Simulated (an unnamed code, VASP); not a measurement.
## Nb: VASP beside the unnamed code

```
Nb
1.0
     0.00000    2.04886    2.25375
     2.04886    0.00000    2.25375
     2.04886    2.04886    0.00000
Nb
1
Direct
  0.00000 0.00000 0.00000
```

Alike in both runs: task single point; functional r2SCAN; k mesh 22 × 22 × 22; occupations gaussian, width 0.15 eV; no spin polarisation.

|  | VASP | unnamed code |
| --- | --- | --- |
| version | VASP 6.6.1 | unnamed code |
| potentials or method | VASP PAW PBE potentials, release 64 (Nb_sv) | scalar-relativistic, plane waves, PAW |
| plane-wave cutoff (eV) | 520 | 500 |
| valence electrons in the cell | 13 | 13 |

|  | VASP | unnamed code | unnamed code less VASP |
| --- | --- | --- | --- |
| gap on the k mesh at the Fermi level (eV) | none | none | - |
| pressure (GPa) | -3.6 | -3.4 | +0.21 |
| traceless stress, the component that is largest in VASP (GPa) | 10.07 | 10.11 | +0.036 |

VASP's potentials were made for PBE, not for r2SCAN. A gap of «none» marks a metal or a gap that the smearing closes. The functional is the same, so the differences come from potentials, cutoffs and numerics.

Time and hardware:

|  | VASP | unnamed code |
| --- | --- | --- |
| wall time | not given | 17 s |
| run on | 1 core | 1 thread |
| processor | Intel Xeon 8259CL | Arm Neoverse V2 |
| launch command | `mpirun -np 1 vasp_std > vasp.out` | `dft run input.yaml --threads 1 --pin off --max-ram 2560MiB --backend cpu --events-out ev --progress --plain --runs-dir out` |

Each run was timed once on a shared host, so it is rough. A time includes anything else that the run computed. The unnamed code was a development build. These times show the scale of the cost.
